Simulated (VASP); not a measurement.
The system is AlBP2.

```
B P Al
1.0
     3.49211    0.00000    0.00000
     0.00000    3.49211    0.00000
     0.00000    0.00000    5.21358
B P Al
1 2 1
Cartesian
  0.0000 0.0000 0.0000
  0.0000 1.7461 1.0903
  1.7461 0.0000 4.1232
  1.7461 1.7461 2.6068
```

Base run:

```yaml
Program: VASP 6.6.1
Functional: PBEsol
Potentials_or_basis: VASP PAW PBE potentials, release 64 (B, P, Al)
Cutoff: 500 eV
k_mesh: 6 × 6 × 4
Occupations: gaussian, width 0.01 eV
Spin: no spin polarisation
```

Its results: band gap on the k mesh 0.66 eV; pressure -1.1 GPa; largest force 0.229 eV/Å.

**Question.** The run is repeated on the same cell with these changes: functional from PBEsol to PBE. What comes out?

**Answer.** Band gap on the k mesh 0.78 eV; pressure 1.0 GPa; largest force 0.162 eV/Å.

PBE binds less tightly than PBEsol, so the same cell stands under more pressure.

Caveats: semilocal functionals underestimate gaps, and a narrow one can read as zero; the PAW data sets were made with another functional, which shifts forces and pressure a little (at least some runs).

A k mesh can miss the band edges.

Wall-clock times with 4 atoms in the input: PBEsol single point, 22 s; PBE single point, 38 s. They ran on one MPI rank of Intel Xeon 8481C. Launch command: `mpirun -np 1 vasp_std > vasp.out`. Each time covers all that its run computed. The hosts were shared with other jobs, which can slow a run.
